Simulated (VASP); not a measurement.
Si64C (a cell with a defect): single point with PBEsol

System: Si64C (a cell with a defect).

```xyz
65
Lattice="10.8656 0.0000 0.0000 0.0000 10.8656 0.0000 0.0000 0.0000 10.8656" Properties=species:S:1:pos:R:3 pbc="T T T"
Si   10.8561    0.0396   10.8556
Si    0.0284    0.0573    5.4238
Si   10.8515    5.4527   10.8541
Si   10.8373    5.4750    5.4433
Si    5.4238    0.0565    0.0279
Si    5.5706   10.6703    5.5665
Si    5.4413    5.4721   10.8400
Si    5.4658    5.5269    5.4679
Si    1.3466    1.4116    1.3472
Si    1.4878    1.4346    6.6682
Si    1.3219    6.8540    1.3269
Si    1.3419    6.8196    6.8023
Si    6.6610    1.4316    1.4955
Si    6.7889    1.4123    6.7898
Si    6.8012    6.8168    1.3433
Si    6.8310    6.8501    6.8368
Si    2.7253    2.7505   10.8622
Si    2.8256    2.9824    5.3217
Si    2.6841    8.1664   10.8055
Si    2.7099    8.1473    5.4362
Si    8.0969    2.7266    0.0591
Si    8.1558    2.7501    5.4291
Si    8.1477    8.1914   10.8630
Si    8.2033    8.1644    5.4606
Si    4.0327    4.1895    1.3147
Si    4.1198    4.1935    6.8492
Si    4.0972    9.4511    1.2885
Si    4.0584    9.4468    6.8556
Si    9.5065    4.0956    1.3557
Si    9.5166    4.0949    6.8020
Si    9.4761    9.5755    1.3558
Si    9.5329    9.5756    6.7942
Si    2.5675   10.6804    2.5639
Si    2.7358    0.0529    8.1166
Si    2.6839    5.5256    2.6867
Si    2.6940    5.4774    8.1716
Si    8.1171    0.0516    2.7367
Si    8.1483    0.0462    8.1483
Si    8.1693    5.4748    2.6962
Si    8.1648    5.4451    8.1685
Si    4.0725    0.6747    4.0641
Si    4.0764    1.3920    9.5094
Si    4.0764    6.8151    4.0773
Si    4.0793    6.8134    9.5081
Si    9.5091    1.3922    4.0773
Si    9.5044    1.4087    9.5087
Si    9.5038    6.8138    4.0820
Si    9.5084    6.8334    9.5097
Si   10.8621    2.7510    2.7268
Si    0.0531    2.7299    8.1028
Si   10.8026    8.1690    2.6890
Si   10.8607    8.1929    8.1485
Si    5.3130    2.9821    2.8350
Si    5.4265    2.7505    8.1553
Si    5.4352    8.1461    2.7095
Si    5.4560    8.1671    8.2072
Si    1.3112    4.1912    4.0365
Si    1.3545    4.0976    9.5090
Si    1.2919    9.4541    4.0972
Si    1.3564    9.5751    9.4757
Si    6.8472    4.1915    4.1235
Si    6.7998    4.0919    9.5193
Si    6.8579    9.4430    4.0577
Si    6.7957    9.5753    9.5339
C     4.0784    2.4487    4.0879
```

- Program: VASP 6.6.1
- Task: single point
- Functional: PBEsol
- Potentials or basis: VASP PAW PBE potentials, release 64 (Si, C)
- Cutoff: 520 eV
- k mesh: 1 × 1 × 1, shifted
- Occupations: fermi-dirac, width 0.05 eV
- Spin: collinear spin
- Dipole correction: no
- Charge: 1
- Further INCAR settings: LREAL = Auto; ALGO = Normal; EDIFF = 1e-06; NBANDS = 172; ISYM = -1; NELECT = 259.0

```json
{
 "Largest force": "0.027 eV/Å",
 "Net moment": "0.96 μB per cell",
 "Site moments": "Si +0.00, -0.00, +0.02, +0.01, +0.03 (each value once); C +0.24 μB",
 "Valence electrons inside the program's atomic spheres": "Si 1.69, 1.70, 1.71, 1.68, 1.66, 1.67 (each value once); C 2.47"
}
```

Forces in eV/Å, atoms in the order of the input:
```
Si  -0.002  0.000  0.000
Si   0.001  0.000  0.005
Si   0.003 -0.003  0.002
Si   0.001  0.000  0.001
Si   0.001  0.000  0.003
Si   0.001 -0.005  0.005
Si  -0.003  0.006 -0.002
Si   0.003 -0.003  0.004
Si  -0.001  0.000  0.001
Si  -0.001  0.006 -0.003
Si   0.000  0.001  0.000
Si  -0.001 -0.004  0.000
Si  -0.002  0.009 -0.001
Si  -0.003  0.001 -0.002
Si   0.000  0.001 -0.002
Si   0.001  0.001 -0.003
Si   0.004  0.002  0.001
Si   0.014 -0.006 -0.004
Si   0.005  0.000 -0.001
Si  -0.003  0.000  0.003
Si   0.001 -0.004  0.003
Si   0.001  0.001 -0.001
Si   0.002  0.006  0.002
Si   0.005  0.000  0.000
Si   0.003  0.002 -0.007
Si  -0.008 -0.003  0.001
Si  -0.007  0.001 -0.001
Si   0.002 -0.004  0.000
Si  -0.001  0.001 -0.001
Si   0.000 -0.001  0.002
Si  -0.002 -0.002  0.001
Si   0.001 -0.001 -0.002
Si   0.000 -0.006  0.004
Si  -0.002  0.000  0.001
Si  -0.001 -0.002  0.001
Si   0.001  0.002  0.003
Si  -0.001  0.001  0.001
Si   0.001  0.002  0.003
Si   0.005  0.006  0.003
Si  -0.001 -0.001  0.000
Si  -0.010 -0.015 -0.001
Si  -0.001 -0.002  0.000
Si   0.000 -0.003  0.000
Si   0.000  0.001 -0.003
Si  -0.003 -0.003 -0.002
Si  -0.002  0.003 -0.002
Si   0.001  0.001 -0.004
Si  -0.001 -0.001  0.000
Si  -0.001  0.002  0.004
Si   0.004 -0.007 -0.001
Si   0.001 -0.001  0.001
Si   0.002  0.003  0.002
Si   0.003 -0.005  0.005
Si   0.000  0.000  0.003
Si   0.001  0.000 -0.001
Si   0.002  0.001  0.001
Si  -0.004 -0.001 -0.001
Si  -0.004 -0.001 -0.002
Si  -0.003  0.001 -0.007
Si  -0.001 -0.001 -0.001
Si   0.000  0.001 -0.010
Si  -0.001  0.002 -0.002
Si  -0.003 -0.003  0.006
Si  -0.004 -0.001 -0.001
C    0.008  0.025 -0.005
```

Levels at points of the mesh, in eV from the Fermi level:
Spin up:
| k point | band 127 | band 128 | band 129 | band 130 | band 131 | band 132 | band 133 | band 134 |
| --- | --- | --- | --- | --- | --- | --- | --- | --- |
| (0.25, 0.25, 0.25) | -0.71 | -0.37 | -0.35 | -0.19 | 0.50 | 0.75 | 0.98 | 1.10 |
Spin down:
| k point | band 126 | band 127 | band 128 | band 129 | band 130 | band 131 | band 132 | band 133 |
| --- | --- | --- | --- | --- | --- | --- | --- | --- |
| (0.25, 0.25, 0.25) | -0.72 | -0.69 | -0.36 | -0.26 | 0.18 | 0.51 | 0.76 | 1.01 |

It took 11 min on 1 thread of Intel(R) Xeon(R) 6975P-C (Granite Rapids), with other jobs on the host, peak memory 1.6 GiB.

Caveat: the cell carries a net charge on a neutralising background, which shifts energy and pressure; the cell is charged against a uniform background, so pressure and absolute levels hang on convention; the PAW data sets were made with another functional, which shifts forces and pressure a little.
